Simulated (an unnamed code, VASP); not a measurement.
## Two plane-wave programs on Eu

File POSCAR:

```
Eu
1.0
   -2.2853562998      2.2853562998      2.2853562998
    2.2853562998     -2.2853562998      2.2853562998
    2.2853562998      2.2853562998     -2.2853562998
Eu
1
Direct
    0.0000000000      0.0000000000      0.0000000000
```

File INCAR.step1:

```
PREC = Accurate ; ENCUT = 520
ISMEAR = -1 ; SIGMA = 0.05
LREAL = False ; LASPH = True
NELM = 150 ; ISPIN = 2
MAGMOM = 7.31 ; LMAXMIX = 6
NBANDS = 18 ; GGA = PE
ALGO = Normal ; EDIFF = 1E-4
LWAVE = True ; LCHARG = False
```

The input INCAR.step2:

```
PREC = Accurate ; ENCUT = 520
EDIFF = 1E-6 ; ISMEAR = -1
SIGMA = 0.05 ; LREAL = False
LASPH = True ; NELM = 150
ALGO = Normal ; ISIF = 2
LWAVE = False ; LCHARG = True
ISPIN = 2 ; MAGMOM = 7.31
LORBIT = 11 ; LMAXMIX = 6
METAGGA = R2SCAN ; LMIXTAU = True
LELF = True ; LVHAR = True
NBANDS = 18 ; ISTART = 1
```

Contents of KPOINTS:

```
Automatic mesh
0
Gamma
  13 13 13
```

Input for the unnamed code:

```yaml
crystal:
  lattice:
    - [-2.2853562998, 2.2853562998, 2.2853562998]
    - [2.2853562998, -2.2853562998, 2.2853562998]
    - [2.2853562998, 2.2853562998, -2.2853562998]
  atoms:
    - { symbol: Eu, position: [0.0, 0.0, 0.0], spin: 7.31 }
hamiltonian:
  xc: r2scan
  pseudopotentials:
    kind: paw
    paw:
      Eu: "pseudopotentials/Eu.paw"
basis:
  ecutwfc: 500
  fft_grid_basis: typed
kpoints:
  mp_grid: { grid: [13, 13, 13], shift: [0, 0, 0] }
magnetization:
  spin_polarized: true
scf:
  occupations: { method: fermi_dirac, width: 0.05 }
output:
  stress: true
```

Alike in both runs: task single point; functional r2SCAN; k mesh 13 × 13 × 13; occupations fermi-dirac, width 0.05 eV; collinear spin.

```csv
,VASP,unnamed code
version,VASP 6.6.1,unnamed code
potentials or method,"VASP PAW PBE potentials, release 64 (Eu)","plane waves (500 eV) with PAW, scalar-relativistic"
plane-wave cutoff (eV),520,500
valence electrons in the cell,17,17
```

The unnamed code gave:

```
pressure (GPa)                                                : -1.0
net moment per atom (μB)                                      : 7.87
size of the moment on the site where the two differ most (μB) : 7.33
```

Task: Estimate VASP's values.

Result: Pressure (GPa): -1.4; net moment per atom (μB): 7.84; size of the moment on the site where the two differ most (μB): 6.72.

VASP's potentials were made for PBE, not for r2SCAN. Site moments also hang on the region over which each program counts them. The unnamed code's warnings: given moment on shells, stability check not made.

Neither program's run includes spin-orbit coupling.
